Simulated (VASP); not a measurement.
Set up this calculation in VASP 6.6.1, as the native input.

```yaml
Task: single point
Functional: PBE
Potentials_or_basis: VASP PAW PBE potentials, release 64 (Nb_sv)
Cutoff: 520 eV
k_mesh: 15 × 15 × 15
Occupations: fermi-dirac, width 0.1 eV
Spin: no spin polarisation
Dipole_correction: no
Further_INCAR_settings: ALGO = Normal; EDIFF = 1e-06; NBANDS = 20
```

The structure of Nb lies in POSCAR:

```
Nb
1.0
   -2.1813290965      2.1813290965      1.2099516100
    2.1813290965     -2.1813290965      1.2099516100
    2.1813290965      2.1813290965     -1.2099516100
Nb
2
Direct
   -0.3750000000     -0.1250000000     -0.2500000000
    0.3750000000      0.1250000000      0.2500000000
```

The input as run:

INCAR

```
ALGO = Normal
EDIFF = 1E-6
ENCUT = 520
GGA = PE
ISIF = 2
ISMEAR = -1
LASPH = T
LCHARG = T
LELF = T
LREAL = F
LVHAR = T
LWAVE = F
NBANDS = 20
NELM = 60
PREC = Accurate
SIGMA = 0.1
```

KPOINTS

```
k-points
0
Gamma
  15 15 15
```

Potentials or basis: VASP PAW PBE potentials, release 64 (Nb_sv).

Launch:

```console
$ cat potpaw_PBE.64/Nb_sv/POTCAR > POTCAR
$ mpirun -np 1 vasp_std > vasp.out
```

Results of the run:

```yaml
Pressure: 197.3 GPa
Band_gap_on_the_k_mesh: zero (bands 13 and 14 overlap by 2.21 eV)
```

Caveat: the cell stands under pressure.

Run time: 110 s on 1 thread of Intel(R) Xeon(R) Platinum 8488C (Sapphire Rapids), on a shared host, peak memory 0.24 GiB.
